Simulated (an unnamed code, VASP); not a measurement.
**BN: VASP beside the unnamed code**

```
CELL_PARAMETERS angstrom
2.54177 0.00000 0.00000
-1.27089 2.20124 0.00000
0.00000 0.00000 4.20464
ATOMIC_POSITIONS crystal
B 0.66667 0.33333 0.00023
B 0.33333 0.66667 0.50023
N 0.66667 0.33333 0.37477
N 0.33333 0.66667 0.87477
```

Alike in both runs: functional r2SCAN; dispersion rVV10; k mesh 12 × 12 × 6; no spin polarisation.

The unnamed code relaxed the structure, and its values are those at the end. VASP's run is a single point on that final structure, the one shown.

```csv
,VASP,unnamed code
version,VASP 6.6.1,unnamed code
potentials or method,"VASP PAW PBE potentials, release 64 (B_h, N_h), cutoff 1460 eV","plane waves, PAW"
occupations,"gaussian, width 0.01 eV",fixed
valence electrons in the cell,16,16
```

|  | VASP | unnamed code | unnamed code less VASP |
| --- | --- | --- | --- |
| pressure (GPa) | -0.5 | 0.0 | +0.50 |

VASP's potentials were made for PBE, not for r2SCAN.
